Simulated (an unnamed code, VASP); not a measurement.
Sn in VASP and in the unnamed code

```xyz
2
Lattice="-2.7668 2.7668 1.8060 2.7668 -2.7668 1.8060 2.7668 2.7668 -1.8060" Properties=species:S:1:pos:R:3 pbc="T T T"
Sn    0.0000    2.7668    0.9030
Sn    0.0000    0.0000    0.0000
```

Alike in both runs: task single point; functional PBE; k mesh 18 × 18 × 18; occupations gaussian, width 0.15 eV; no spin polarisation.

```csv
,VASP,unnamed code
version,VASP 6.6.1,unnamed code
potentials or method,"VASP PAW PBE potentials, release 64 (Sn_d)","scalar-relativistic, plane waves, PAW"
plane-wave cutoff (eV),520,420
valence electrons in the cell,28,28
```

VASP gave:

```
gap on the k mesh at the Fermi level (eV)                     : none
pressure (GPa)                                                : 3.7
traceless stress, the component that is largest in VASP (GPa) : -5.12
```

Which values does the unnamed code return?

gap on the k mesh at the Fermi level (eV): none; pressure (GPa): 3.8; traceless stress, the component that is largest in VASP (GPa): -5.12.

A gap of «none» marks a metal or a gap that the smearing closes.

Run times:

|  | VASP | unnamed code |
| --- | --- | --- |
| wall time | not given | 12 s |
| run on | 1 core | 1 thread |
| processor | Intel Xeon 6975P-C (Granite Rapids) | Intel Xeon 6975P-C (Granite Rapids) |
| launch command | `mpirun -np 1 vasp_std > vasp.out` | `dft run input.yaml --threads 1 --pin off --max-ram 2560MiB --backend cpu --events-out ev --progress --plain --runs-dir out` |

Each time is that of a single run on a host shared with other jobs, which can slow it. A run may also have computed things that aren't shown. The unnamed code was a development build.
